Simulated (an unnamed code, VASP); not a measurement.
**Rh in VASP and in the unnamed code**

```
CELL_PARAMETERS angstrom
2.65788 0.00000 0.00000
-1.32894 2.30179 0.00000
0.00000 0.00000 8.67104
ATOMIC_POSITIONS crystal
Rh 0.00000 0.00000 0.00000
Rh 0.00000 0.00000 0.50000
Rh 0.33333 0.66667 0.25000
Rh 0.66667 0.33333 0.75000
```

Alike in both runs: task single point; functional LDA; k mesh 15 × 15 × 4; occupations fermi-dirac, width 0.1 eV; no spin polarisation.

```csv
,VASP,unnamed code
version,VASP 6.6.1,unnamed code
potentials or method,"VASP PAW LDA potentials, release 64 (Rh_pv), cutoff 520 eV","plane waves (420 eV) with PAW, scalar-relativistic"
valence electrons in the cell,60,68
```

|  | VASP | unnamed code | unnamed code less VASP |
| --- | --- | --- | --- |
| pressure (GPa) | 0.9 | 0.0 | -0.93 |

LDA's correlation is that of Perdew and Zunger in VASP and of Perdew and Wang (1992) in the unnamed code. VASP's potentials hold 60 valence electrons a cell and the unnamed code's 68, so a difference there can come from the potentials and not from the codes.

Time and hardware:

- unnamed code: 2.9 s of wall time on 2 threads of an Arm Neoverse V2, started by `dft run input.yaml --threads 2 --pin off --max-ram 5120MiB --backend cpu --events-out ev --progress --plain --runs-dir out`.

Each time is that of a single run on a shared host, so it is rough. A time includes anything else that the run computed. The unnamed code was a development build. These times show the scale of the cost.
